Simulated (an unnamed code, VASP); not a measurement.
Two plane-wave programs on Lu

INCAR

```
SYSTEM = Lu
PREC = Accurate
ENCUT = 520
EDIFF = 1E-6
ISMEAR = -1
SIGMA = 0.1
LREAL = .False.
LASPH = .True.
NELM = 60
ALGO = Normal
ISIF = 2
LWAVE = .False.
LCHARG = .True.
GGA = RP
LELF = .True.
LVHAR = .True.
NBANDS = 32
```

Contents of KPOINTS:

```
regular mesh
0
Gamma
  17 17 9
  0 0 0
```

Contents of POSCAR:

```
Lu
1.0
    3.5080793061      0.0000000000      0.0000000000
   -1.7540396531      3.0380857976      0.0000000000
    0.0000000000      0.0000000000      5.5039039747
Lu
2
Direct
    0.3333333333      0.6666666667      0.2500000000
    0.6666666667      0.3333333333      0.7500000000
```

Input for the unnamed code:

```yaml
crystal:
  lattice:
    - [3.5080793061, 0.0, 0.0]
    - [-1.7540396531, 3.0380857976, 0.0]
    - [0.0, 0.0, 5.5039039747]
  atoms:
    - { symbol: Lu, position: [0.3333333333, 0.6666666667, 0.25] }
    - { symbol: Lu, position: [0.6666666667, 0.3333333333, 0.75] }
hamiltonian:
  xc: rpbe
  pseudopotentials:
    kind: paw
    paw:
      Lu: "pseudopotentials/Lu.paw"
basis:
  ecutwfc: 420
  fft_grid_basis: typed
kpoints:
  mp_grid: { grid: [17, 17, 9], shift: [0, 0, 0] }
magnetization:
  spin_polarized: false
scf:
  occupations: { method: fermi_dirac, width: 0.1 }
output:
  stress: true
```

Alike in both runs: task single point; functional RPBE; k mesh 17 × 17 × 9; occupations fermi-dirac, width 0.1 eV; no spin polarisation.

```csv
,VASP,unnamed code
version,VASP 6.6.1,unnamed code
potentials or method,"VASP PAW PBE potentials, release 64 (Lu)","plane waves (420 eV) with PAW, scalar-relativistic"
plane-wave cutoff (eV),520,420
valence electrons in the cell,50,50
```

VASP gave:

| Item | Value |
| --- | --- |
| pressure (GPa) | 1.9 |
| traceless stress, the component that is largest in VASP (GPa) | -0.07 |

Q: What did the unnamed code give for the same quantities?

A: Pressure (GPa): 1.9; traceless stress, the component that is largest in VASP (GPa): -0.08.

VASP's potentials were made for PBE, not for RPBE. The functional is the same, so the differences come from potentials, cutoffs and numerics.

Spin-orbit coupling is off throughout.
